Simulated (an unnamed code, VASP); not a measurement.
# One calculation of ZrSi3O8, two programs

```
Zr Si O
1.0
     3.76591   -3.83062    0.00000
     3.76591    3.83062    0.00000
    -0.00327    0.00000    7.62470
Zr Si O
1 3 8
Direct
  0.48012 0.51988 0.00000
  0.97548 0.47629 0.73027
  0.52371 0.02452 0.26973
  0.02317 0.97683 0.50000
  0.04176 0.24021 0.60557
  0.53149 0.85701 0.09082
  0.14299 0.46851 0.90918
  0.75979 0.95824 0.39443
  0.03746 0.73967 0.63173
  0.53764 0.31428 0.20833
  0.68572 0.46236 0.79167
  0.26033 0.96254 0.36827
```

Change from the starting cell: the structure that the rattled cell fell into.

Alike in both runs: task relaxation of cell and atoms; functional PBE; k mesh 4 × 4 × 4; occupations gaussian, width 0.02 eV; no spin polarisation.

|  | VASP | unnamed code |
| --- | --- | --- |
| version | VASP 6.6.1 | unnamed code |
| potentials or method | VASP PAW PBE potentials, release 64 (Zr_sv, Si, O) | scalar-relativistic, plane waves, PAW |
| plane-wave cutoff (eV) | 600 | 420 |
| valence electrons in the cell | 72 | 72 |

VASP gave:

| Property | Result |
| --- | --- |
| gap on the k mesh at the Fermi level, each at its own relaxed structure (eV) | 5.20 |
| relaxed volume (Å³/atom) | 18.19 |
| relaxed length of the cell vector where the two differ most in proportion (Å) | 7.591 |

Q: Which values does the unnamed code return?

A: gap on the k mesh at the Fermi level, each at its own relaxed structure (eV): 5.18; relaxed volume (Å³/atom): 18.30; relaxed length of the cell vector where the two differ most in proportion (Å): 7.616.

How long it took:

|  | VASP | unnamed code |
| --- | --- | --- |
| wall time | not given | 14 s |
| run on | 1 core | 4 threads |
| processor | Intel Xeon 8259CL | Intel Xeon 6975P-C (Granite Rapids) |
| launch command | `mpirun -np 1 vasp_std > vasp.out` | `dft run input.yaml --threads 4 --pin off --max-ram 8192MiB --backend cpu --events-out ev --progress --plain --runs-dir out` |

Each time is that of a single run on a host shared with other jobs, which can slow it. The unnamed code's time covers its whole relaxation, of 5 steps. The unnamed code was a development build. These times show the scale of the cost.
